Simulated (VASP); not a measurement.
# Ni (Pm-3m) in VASP: relaxation of cell and atoms with r2SCAN

Aim: the relaxation of cell and atoms of Ni with r2SCAN.

Program: VASP 6.6.1. These are calculated values, not measurements. Logs are shortened: lines on timing, memory, paths and dates and some standing lists are left out, and cuts for length are marked.

### 1 The cell of the first run

The structure is cubic, space group Pm-3m (No. 221). Conventional cell: a = 2.306 Å, b = 2.306 Å, c = 2.306 Å, α = 90.00°, β = 90.00°, γ = 90.00°. Within 3.0 Å of Ni (site symmetry m-3m) lie 6 Ni at 2.31 Å.

This isn't the form of Ni at room conditions, which is fcc.

### 2 Relaxation of cell and atoms, r2SCAN, collinear spin, ferromagnetic start

Contents of POSCAR:

```
Ni
1.0
    2.3057194960      0.0000000000      0.0000000000
    0.0000000000      2.3057194960      0.0000000000
    0.0000000000      0.0000000000      2.3057194960
Ni
1
Direct
    0.0000000000      0.0000000000      0.0000000000
```

Contents of INCAR.step1:

```
PREC     = Accurate       # precision mode
ENCUT    = 600            # plane-wave cutoff, eV
ISMEAR   = 0              # smearing method
SIGMA    = 0.1            # smearing width, eV
LREAL    = False          # projectors in reciprocal space
LASPH    = True           # aspherical terms in the spheres
NELM     = 150            # most SCF steps
ISPIN    = 2              # spin polarisation
MAGMOM   = 0.94           # initial moments
LMAXMIX  = 4              # l up to which the mixer works
GGA      = PE             # functional
ALGO     = Normal         # electronic algorithm
EDIFF    = 1E-4           # SCF threshold, eV
LWAVE    = True           # write WAVECAR
LCHARG   = False          # write CHGCAR
```

Contents of INCAR.step2:

```
PREC     = Accurate       # precision mode
ENCUT    = 600            # plane-wave cutoff, eV
EDIFF    = 1E-6           # SCF threshold, eV
ISMEAR   = 0              # smearing method
SIGMA    = 0.1            # smearing width, eV
LREAL    = False          # projectors in reciprocal space
LASPH    = True           # aspherical terms in the spheres
NELM     = 150            # most SCF steps
ALGO     = Normal         # electronic algorithm
ISIF     = 3              # what is computed and relaxed
LWAVE    = False          # write WAVECAR
LCHARG   = False          # write CHGCAR
ISPIN    = 2              # spin polarisation
MAGMOM   = 0.94           # initial moments
LORBIT   = 11             # projections on sites
LMAXMIX  = 4              # l up to which the mixer works
METAGGA  = R2SCAN         # meta-GGA
LMIXTAU  = True         
IBRION   = 2              # ionic algorithm
NSW      = 100            # ionic steps
EDIFFG   = -0.01          # ionic threshold
ISTART   = 1
```

Contents of KPOINTS:

```
regular mesh
0
Gamma
  24 24 24
```

Potentials or basis: VASP PAW PBE potentials, release 64 (Ni).

The run is started by

```console
> cat potpaw_PBE.64/Ni/POTCAR > POTCAR
> cp INCAR.step1 INCAR
> mpirun -np 1 vasp_std > vasp.out
> cp INCAR.step2 INCAR
> mpirun -np 1 vasp_std > vasp.out
```

OUTCAR:

```text
PREC = Accurate
   ENCUT = 600
   EDIFF = 1E-6
   ISMEAR = 0
   LREAL = False
   LASPH = True
   NELM = 150
   ISIF = 3
   ISPIN = 2
   LORBIT = 11
   METAGGA = R2SCAN
   IBRION = 2
   NSW = 100
   EDIFFG = -0.01
   ISTART = 1

 ion  position               nearest neighbor table
   1  0.000  0.000  0.000-

  LATTYP: Found a simple cubic cell.
 ALAT       =     2.3057194960

  Lattice vectors:

 A1 = (   2.3057194960,   0.0000000000,   0.0000000000)
 A2 = (   0.0000000000,   2.3057194960,   0.0000000000)
 A3 = (   0.0000000000,   0.0000000000,   2.3057194960)

Analysis of symmetry for initial positions (statically):
=====================================================================
 Subroutine PRICEL returns:
 Original cell was already a primitive cell.

 Routine SETGRP: Setting up the symmetry group for a
 simple cubic supercell.

 Subroutine GETGRP returns: Found 48 space group operations
 (whereof 48 operations were pure point group operations)
 out of a pool of 48 trial point group operations.

The static configuration has the point symmetry O_h .

Analysis of symmetry for dynamics (positions and initial velocities):
=====================================================================
 Subroutine PRICEL returns:
 Original cell was already a primitive cell.

 Routine SETGRP: Setting up the symmetry group for a
 simple cubic supercell.

 Subroutine GETGRP returns: Found 48 space group operations
 (whereof 48 operations were pure point group operations)
 out of a pool of 48 trial point group operations.

The dynamic configuration has the point symmetry O_h .

Analysis of structural, dynamic, and magnetic symmetry:
=====================================================================
 Subroutine PRICEL returns:
 Original cell was already a primitive cell.

 Routine SETGRP: Setting up the symmetry group for a
 simple cubic supercell.

 Subroutine GETGRP returns: Found 48 space group operations
 (whereof 48 operations were pure point group operations)
 out of a pool of 48 trial point group operations.

The overall configuration has the point symmetry O_h .

 Subroutine INISYM returns: Found 48 space group operations
 (whereof 48 operations are pure point group operations),
 and found     1 'primitive' translations

----------------------------------------------------------------------------------------

                                     Primitive cell

  volume of cell :      12.2580

  direct lattice vectors                    reciprocal lattice vectors
     2.305719496  0.000000000  0.000000000     0.433704100  0.000000000  0.000000000
     0.000000000  2.305719496  0.000000000     0.000000000  0.433704100  0.000000000
     0.000000000  0.000000000  2.305719496     0.000000000  0.000000000  0.433704100

  length of vectors
     2.305719496  2.305719496  2.305719496     0.433704100  0.433704100  0.433704100

  position of ions in fractional coordinates (direct lattice)
     0.000000000  0.000000000  0.000000000

  ion indices of the primitive-cell ions
   primitive index   ion index
                 1           1

----------------------------------------------------------------------------------------

 KPOINTS: regular mesh

Automatic generation of k-mesh.
 Grid dimensions read from file:
 generate k-points for:   24   24   24

 Generating k-lattice:

  Cartesian coordinates                     Fractional coordinates (reciprocal lattice)
     0.018071004  0.000000000  0.000000000     0.041666667  0.000000000  0.000000000
     0.000000000  0.018071004  0.000000000     0.000000000  0.041666667  0.000000000
     0.000000000  0.000000000  0.018071004     0.000000000  0.000000000  0.041666667

  Length of vectors
     0.018071004  0.018071004  0.018071004

[... 84 lines left out ...]
 conjugate gradient relaxation of ions
 spin polarized calculation
 Gauss-broadening in eV      SIGMA  =   0.10
  energy-cutoff  :      600.00
  volume of cell :       12.26
 maximum number of plane-waves:       437
   NGX =  9   NGY =  9   NGZ =  9

--------------------------------------- Ionic step        1  -------------------------------------------

 number of electron      10.0000015 magnetization       0.8306518

 Free energy of the ion-electron system (eV)
  ---------------------------------------------------
  ext. energy  EPLUGINS =         0.00000000
  ---------------------------------------------------
  free energy    TOTEN  =       -11.17789350 eV

  energy without entropy =      -11.16897383  energy(sigma->0) =      -11.17343366

------------------------ aborting loop because EDIFF is reached ----------------------------------------

  FORCE on cell =-STRESS in cart. coord.  units (eV):
  Direction    XX          YY          ZZ          XY          YZ          ZX
  --------------------------------------------------------------------------------------
  -------------------------------------------------------------------------------------
  Total       -0.0108209     -0.0108209     -0.0108209      0.0000000      0.0000000     -0.0000000
  in kB       -1.4143372     -1.4143372     -1.4143372      0.0000000      0.0000000     -0.0000000
  external PRESSURE =      -1.4143372 kB  Pullay stress =       0.0000000 kB

 VOLUME and BASIS-vectors are now :
 -----------------------------------------------------------------------------
  energy-cutoff  :      600.00
  volume of cell :       12.26
      direct lattice vectors                 reciprocal lattice vectors
     2.305719496  0.000000000  0.000000000     0.433704100  0.000000000  0.000000000
     0.000000000  2.305719496  0.000000000     0.000000000  0.433704100  0.000000000
     0.000000000  0.000000000  2.305719496     0.000000000  0.000000000  0.433704100

 POSITION                                       TOTAL-FORCE (eV/Angst)
 -----------------------------------------------------------------------------------
      0.00000      0.00000      0.00000         0.000000      0.000000      0.000000
 -----------------------------------------------------------------------------------
    total drift:                                0.000000      0.000000     -0.000000

  FREE ENERGIE OF THE ION-ELECTRON SYSTEM (eV)
  ---------------------------------------------------
  free  energy   TOTEN  =       -11.1778934975 eV

  energy  without entropy=      -11.1689738295  energy(sigma->0) =      -11.17343366

--------------------------------------- Ionic step        2  -------------------------------------------

 number of electron      10.0000014 magnetization       0.8301603

 Free energy of the ion-electron system (eV)
  ---------------------------------------------------
  ext. energy  EPLUGINS =         0.00000000
  ---------------------------------------------------
  free energy    TOTEN  =       -11.17789291 eV

  energy without entropy =      -11.16897876  energy(sigma->0) =      -11.17343584

 E-fermi :   7.8077     XC(G=0): -13.3959

 val. band max:        7.8066602886   @ k =   0.1667   0.0833   0.0833
 cond. band min:       7.8084059932   @ k =   0.2917   0.2083   0.1250
 fundamental gap:      0.0017457046
 Fermi energy:         7.8076551240

 spin component 1

 k-point     1 :       0.0000    0.0000    0.0000
  band No.  band energies     occupation
      1      -0.7201      1.00000
      2       3.5376      1.00000
      3       3.5376      1.00000
      4       6.9042      1.00000
      5       6.9042      1.00000
      6       6.9042      1.00000
      7      28.3364      0.00000
      8      28.3364      0.00000
      9      28.3364      0.00000
[... 265 lines left out ...]
 k-point    24 :       0.4583    0.0417    0.0000
  band No.  band energies     occupation
      1       3.3377      1.00000
      2       3.9964      1.00000
      3       5.6073      1.00000
      4       5.8606      1.00000
      5       6.6691      1.00000
      6       6.9785      1.00000
      7      11.7131      0.00000
      8      32.8684      0.00000
      9      34.8499      0.00000

 [... further k-points ...]

 spin component 2

 k-point     1 :       0.0000    0.0000    0.0000
  band No.  band energies     occupation
      1      -0.7721      1.00000
      2       4.5139      1.00000
      3       4.5139      1.00000
      4       8.1986      0.00000
      5       8.1986      0.00000
      6       8.1986      0.00000
      7      28.5605      0.00000
      8      28.5605      0.00000
      9      28.5605      0.00000
[... 265 lines left out ...]
 k-point    24 :       0.4583    0.0417    0.0000
  band No.  band energies     occupation
      1       3.8394      1.00000
      2       5.0314      1.00000
      3       6.2302      1.00000
      4       7.0646      1.00000
      5       7.2831      1.00000
      6       8.2788      0.00000
      7      12.4350      0.00000
      8      32.9177      0.00000
      9      35.0559      0.00000

 [... further k-points ...]

------------------------ aborting loop because EDIFF is reached ----------------------------------------

  FORCE on cell =-STRESS in cart. coord.  units (eV):
  Direction    XX          YY          ZZ          XY          YZ          ZX
  --------------------------------------------------------------------------------------
  -------------------------------------------------------------------------------------
  Total        0.0012874      0.0012874      0.0012874     -0.0000000      0.0000000     -0.0000000
  in kB        0.1685374      0.1685374      0.1685374     -0.0000000      0.0000000     -0.0000000
  external PRESSURE =       0.1685374 kB  Pullay stress =       0.0000000 kB

 VOLUME and BASIS-vectors are now :
 -----------------------------------------------------------------------------
  energy-cutoff  :      600.00
  volume of cell :       12.24
      direct lattice vectors                 reciprocal lattice vectors
     2.304515848 -0.000000000 -0.000000000     0.433930624 -0.000000000 -0.000000000
     0.000000000  2.304515848 -0.000000000     0.000000000  0.433930624 -0.000000000
     0.000000000  0.000000000  2.304515848     0.000000000  0.000000000  0.433930624

 POSITION                                       TOTAL-FORCE (eV/Angst)
 -----------------------------------------------------------------------------------
      0.00000      0.00000      0.00000         0.000000     -0.000000      0.000000
 -----------------------------------------------------------------------------------
    total drift:                               -0.000000      0.000000     -0.000000

  FREE ENERGIE OF THE ION-ELECTRON SYSTEM (eV)
  ---------------------------------------------------
  free  energy   TOTEN  =       -11.1778929084 eV

  energy  without entropy=      -11.1689787647  energy(sigma->0) =      -11.17343584

 reached required accuracy - stopping structural energy minimisation

 total charge

# of ion       s       p       d       tot
------------------------------------------
    1        0.536   0.421   8.375   9.332

 magnetization (x)

# of ion       s       p       d       tot
------------------------------------------
    1       -0.003  -0.006   0.849   0.841
```

Run time: 12 min. Hardware: 1 thread of Oxide Virtual Turin-like, shared host; peak memory 0.19 GiB.

Results:

| Quantity | Value |
| --- | --- |
| Free energy | -11.1779 eV |
| Relaxed volume | 12.24 Å³/atom |
| Relaxed cell | a = 2.305 Å, b = 2.305 Å, c = 2.305 Å, α = 90.00°, β = 90.00°, γ = 90.00° |
| Space group after relaxing (to 0.1 Å) | Pm-3m (No. 221) |
| Ionic steps | 2 |
| Pressure after relaxing | 0.0 GPa |
| Net moment | 0.83 μB per cell |
| Site moments | Ni +0.84 μB |
| Valence electrons inside the program's atomic spheres | Ni 9.33 |

Final structure:
```
Ni
1.0
     2.30452    0.00000    0.00000
     0.00000    2.30452    0.00000
     0.00000    0.00000    2.30452
Ni
1
Direct
  0.00000 0.00000 0.00000
```

Levels at points of the mesh, in eV from the Fermi level:
Spin up:
```tsv
k point	band 1	band 2	band 3	band 4	band 5	band 6	band 7	band 8	band 9
(0.00, 0.00, 0.00)	-8.53	-4.27	-4.27	-0.90	-0.90	-0.90	20.53	20.53	20.53
(0.50, 0.00, 0.00)	-4.44	-3.83	-1.97	-1.97	-1.22	-0.81	3.55	25.63	28.16
(0.50, 0.50, 0.00)	-4.84	-3.42	-1.75	-1.75	-0.11	5.39	5.39	11.63	11.85
(0.50, 0.50, 0.50)	-3.90	-3.90	-3.90	-0.05	-0.05	12.40	12.40	12.40	14.63
```
Spin down:
```
           k point  band 1  band 2  band 3  band 4  band 5  band 6  band 7  band 8  band 9
(0.00, 0.00, 0.00)   -8.58   -3.29   -3.29    0.39    0.39    0.39   20.75   20.75   20.75
(0.50, 0.00, 0.00)   -3.89   -2.79   -1.30   -0.77   -0.77    0.49    4.35   25.62   28.26
(0.50, 0.50, 0.00)   -4.03   -2.44   -0.53   -0.53    1.19    5.41    5.41   12.00   12.37
(0.50, 0.50, 0.50)   -2.94   -2.94   -2.94    1.25    1.25   12.57   12.57   12.57   14.57
```

Caveat: the PAW data sets were made with another functional, which shifts forces and pressure a little.
